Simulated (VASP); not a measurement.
# Cd3SeS2 (P-6m2) in VASP: single point with PBE

Aim: the single point of Cd3SeS2 with PBE.

All numbers are computed with VASP 6.6.1; they aren't measurements. Logs are shortened: lines on timing, memory, paths and dates and some standing lists are left out, and cuts for length are marked.

**1. The cell of the first run**

Symmetry: P-6m2, No. 187, hexagonal system. The conventional cell has a = 5.013 Å, b = 5.013 Å, c = 10.038 Å, α = 90.00°, β = 90.00°, γ = 120.00°. Within 3.3 Å of Cd (site symmetry 3m) lie 1 Se at 2.47 Å and 1 S at 2.55 Å. Within 3.9 Å of Cd (site symmetry -6m2) lie 6 S at 2.89 Å and 6 Cd at 3.86 Å. Within 3.3 Å of Se (site symmetry -6m2) lie 2 Cd at 2.47 Å. Within 3.4 Å of S (site symmetry -6m2) lie 5 Cd at 2.55 to 2.89 Å and 3 S at 2.89 Å. S (site symmetry -6m2) has 9 Cd at 2.89 to 3.86 Å and 3 S at 2.89 Å within 3.9 Å.

The cell was generated, and may not be a known phase.

**2. Single point, PBE**

The input, INCAR:

```
SYSTEM = Cd3SeS2
PREC = Accurate
ENCUT = 500
EDIFF = 1E-6
ISMEAR = 0
SIGMA = 0.15
LREAL = .False.
LASPH = .True.
NELM = 120
ALGO = Normal
ISIF = 2
LWAVE = .False.
LCHARG = .False.
GGA = PE
NBANDS = 36
GGA_COMPAT = .False.
```

The input, KPOINTS:

```
Automatic mesh
0
Gamma
  3 3 2
  0 0 0
```

The input, POSCAR:

```
Cd3SeS2
1.0
    5.0131089839     -0.0000000032      0.0000000000
   -2.5065544892      4.3414797336      0.0000000000
    0.0000000000      0.0000000000     10.0376668980
Cd Se S
3 1 2
Direct
    0.0000000000      0.0000000000      0.2460433110
    0.0000000000      0.0000000000      0.7539566890
    0.6666666667      0.3333333333      0.5000000000
    0.0000000000      0.0000000000      0.0000000000
    0.0000000000      0.0000000000      0.5000000000
    0.3333333333      0.6666666667      0.5000000000
```

Potentials or basis: VASP PAW PBE potentials, release 64 (Cd, Se, S).

Launch:

```
cat potpaw_PBE.64/Cd/POTCAR potpaw_PBE.64/Se/POTCAR potpaw_PBE.64/S/POTCAR > POTCAR
mpirun -np 1 vasp_std > vasp.out
```

OUTCAR:

```text
SYSTEM = Cd3SeS2
   PREC = Accurate
   ENCUT = 500
   EDIFF = 1E-6
   ISMEAR = 0
   LREAL = .False.
   LASPH = .True.
   NELM = 120
   ISIF = 2
   GGA = PE

 ion  position               nearest neighbor table
   1  0.000  0.000  0.246-   4 2.47   5 2.55
   2  0.000  0.000  0.754-   4 2.47   5 2.55
   3  0.667  0.333  0.500-   6 2.89   6 2.89   5 2.89   5 2.89   5 2.89   6 2.89
   4  0.000  0.000  0.000-   1 2.47   2 2.47
   5  0.000  0.000  0.500-   1 2.55   2 2.55   3 2.89   3 2.89   3 2.89
   6  0.333  0.667  0.500-   3 2.89   3 2.89   3 2.89

  LATTYP: Found a hexagonal cell.
 ALAT       =     5.0131089839
 C/A-ratio  =     2.0022837984

  Lattice vectors:

 A1 = (   5.0131089839,  -0.0000000032,   0.0000000000)
 A2 = (  -2.5065544892,   4.3414797336,   0.0000000000)
 A3 = (   0.0000000000,   0.0000000000,  10.0376668980)

Analysis of symmetry for initial positions (statically):
=====================================================================
 Subroutine PRICEL returns:
 Original cell was already a primitive cell.

 Routine SETGRP: Setting up the symmetry group for a
 hexagonal supercell.

 Subroutine GETGRP returns: Found 12 space group operations
 (whereof 12 operations were pure point group operations)
 out of a pool of 24 trial point group operations.

The static configuration has the point symmetry D_3h.

Analysis of symmetry for dynamics (positions and initial velocities):
=====================================================================
 Subroutine PRICEL returns:
 Original cell was already a primitive cell.

 Routine SETGRP: Setting up the symmetry group for a
 hexagonal supercell.

 Subroutine GETGRP returns: Found 12 space group operations
 (whereof 12 operations were pure point group operations)
 out of a pool of 24 trial point group operations.

The dynamic configuration has the point symmetry D_3h.

 Subroutine INISYM returns: Found 12 space group operations
 (whereof 12 operations are pure point group operations),
 and found     1 'primitive' translations

----------------------------------------------------------------------------------------

[... 79 lines left out ...]
   ENCUT  =  500.0 eV  36.75 Ry    6.06 a.u.   9.14  9.14 18.30*2*pi/ulx,y,z
   NELM   =    120;   NELMIN=  2; NELMDL= -5     # of ELM steps
   EDIFF  = 0.1E-05   stopping-criterion for ELM
   LREAL  =      F    real-space projection
   EDIFFG = 0.1E-04   stopping-criterion for IOM
   NSW    =      0    number of steps for IOM
   IBRION =     -1    ionic relax: 0-MD 1-quasi-New 2-CG
   NFREE  =      0    steps in history (QN), initial steepest desc. (CG)
   ISIF   =      2    stress and relaxation
   ISYM   =      2    0-nonsym 1-usesym 2-fastsym
   POTIM  = 0.5000    time-step for ionic-motion
   TEBEG  =    0.0;   TEEND  =   0.0 temperature during run
   PSTRESS=    0.0 pullay stress
   NELECT =      54.0000    total number of electrons
   NUPDOWN=      -1.0000    fix difference up-down
   EMIN   =  10.00;   EMAX   =-10.00  energy-range for DOS
   EFERMI =   0.00;   METHOD = LEGACY
   ISMEAR =     0;   SIGMA  =   0.15  broadening in eV -4-tet -1-fermi 0-gaus
   EFERMI_NEDOS =   21; number of points for ismear=-14 and -15
   IALGO  =     38    algorithm
   IMIX   =      4    mixing-type and parameters
     AMIX     =   0.40;   BMIX     =  1.00
     AMIX_MAG =   1.60;   BMIX_MAG =  1.00
  volume/ion in A,a.u.               =      36.41       245.71
  Fermi-wavevector in a.u.,A,eV,Ry     =   1.027417  1.941537 14.362122  1.055586
  Thomas-Fermi vector in A             =   2.161361
   LORBIT       =      0    0 simple, 1 ext, 2 COOP (PROOUT), +10 PAW based schemes
   GGA     = PE    functional components
   LHFCALC =     F    Hartree Fock is set to
   AEXX    =    0.0000 exact exchange contribution
   IVDW    =     0    specifies the selected vdW correction
   LEPSILON=     F    determine dielectric tensor
   LRPA    =     F    only Hartree local field effects (RPA)
 non-spin polarized calculation
 Gauss-broadening in eV      SIGMA  =   0.15
  energy-cutoff  :      500.00
  volume of cell :      218.46
 maximum number of plane-waves:      5568
 NGX is ok and might be reduce to    40

 number of electron      53.9999993 magnetization

 Free energy of the ion-electron system (eV)
  ---------------------------------------------------
  ext. energy  EPLUGINS =         0.00000000
  ---------------------------------------------------
  free energy    TOTEN  =       -12.05596897 eV

  energy without entropy =      -11.98444425  energy(sigma->0) =      -12.02020661

 E-fermi :  -0.1006     XC(G=0):  -7.4839

 val. band max:       -0.1209003344   @ k =   0.3333  -0.0000   0.5000
 cond. band min:      -0.0991227765   @ k =   0.0000   0.0000   0.0000
 fundamental gap:      0.0217775579
 Fermi energy:        -0.1005913270

 k-point     1 :       0.0000    0.0000    0.0000
  band No.  band energies     occupation
      1     -14.0625      2.00000
      2     -11.8870      2.00000
      3     -11.1046      2.00000
      4      -9.1413      2.00000
      5      -8.8287      2.00000
      6      -8.8287      2.00000
[... 223 lines left out ...]
     35       6.4194      0.00000
     36       7.4840      0.00000

------------------------ aborting loop because EDIFF is reached ----------------------------------------

  FORCE on cell =-STRESS in cart. coord.  units (eV):
  Direction    XX          YY          ZZ          XY          YZ          ZX
  --------------------------------------------------------------------------------------
  -------------------------------------------------------------------------------------
  Total       -0.0123084     -0.0123084     -0.1936077      0.0000000     -0.0000000     -0.0000000
  in kB       -0.0902680     -0.0902680     -1.4198927      0.0000000     -0.0000000     -0.0000000
  external PRESSURE =      -0.5334763 kB  Pullay stress =       0.0000000 kB

 VOLUME and BASIS-vectors are now :
 -----------------------------------------------------------------------------
  energy-cutoff  :      500.00
  volume of cell :      218.46
      direct lattice vectors                 reciprocal lattice vectors
     5.013108984 -0.000000003  0.000000000     0.199477012  0.115168106  0.000000000
    -2.506554489  4.341479734  0.000000000     0.000000000  0.230336213  0.000000000
     0.000000000  0.000000000 10.037666898     0.000000000  0.000000000  0.099624744

 POSITION                                       TOTAL-FORCE (eV/Angst)
 -----------------------------------------------------------------------------------
      0.00000      0.00000      2.46970        -0.000000      0.000000      0.030942
      0.00000      0.00000      7.56797        -0.000000      0.000000     -0.030942
      2.50655      1.44716      5.01883         0.000000     -0.000000      0.000000
      0.00000      0.00000      0.00000        -0.000000      0.000000      0.000000
      0.00000      0.00000      5.01883         0.000000      0.000000      0.000000
      0.00000      2.89432      5.01883        -0.000000      0.000000      0.000000
 -----------------------------------------------------------------------------------
    total drift:                               -0.000000      0.000000      0.000000

  FREE ENERGIE OF THE ION-ELECTRON SYSTEM (eV)
  ---------------------------------------------------
  free  energy   TOTEN  =       -12.0559689679 eV

  energy  without entropy=      -11.9844442472  energy(sigma->0) =      -12.02020661
```

stdout:

```text
POSCAR found type information on POSCAR CdSeS
 POSCAR found :  3 types and       6 ions
 scaLAPACK will be used
 LDA part: xc-table for (Slater+PW92), standard interpolation
 POSCAR, INCAR and KPOINTS ok, starting setup
 FFT: planning ... GRIDC
 FFT: planning ... GRID_SOFT
 FFT: planning ... GRID
 WAVECAR not read
 entering main loop
```

Run time: 59 s. Hardware: 1 thread of Intel Xeon 8481C, shared host; peak memory 0.36 GiB.

Results:

```yaml
Free_energy: -12.0560 eV
Pressure: -0.1 GPa
Largest_force: 0.031 eV/Å
Band_gap_on_the_k_mesh: zero (bands 27 and 28 overlap by 0.66 eV)
```

Forces in eV/Å, atoms in the order of the input:
```
Cd   0.000  0.000  0.031
Cd   0.000  0.000 -0.031
Cd   0.000  0.000  0.000
Se   0.000  0.000  0.000
S    0.000  0.000  0.000
S    0.000  0.000  0.000
```

Levels at points of the mesh, in eV from the Fermi level:
```
           k point  band 24  band 25  band 26  band 27  band 28  band 29  band 30  band 31
(0.00, 0.00, 0.00)    -1.69    -1.57    -1.02    -0.11    -0.11     0.00     2.94     4.21
(0.00, 0.00, 0.50)    -1.69    -1.02    -0.71    -0.15    -0.15     0.77     1.39     4.75
```

Caveat: the k points lie up to 0.48 Å⁻¹ apart, too coarse for converged energies and pressures of a metal; semilocal functionals underestimate gaps, and a narrow one can read as zero.

The gap in the log of VASP goes by the Fermi energy; the results here count the filled bands.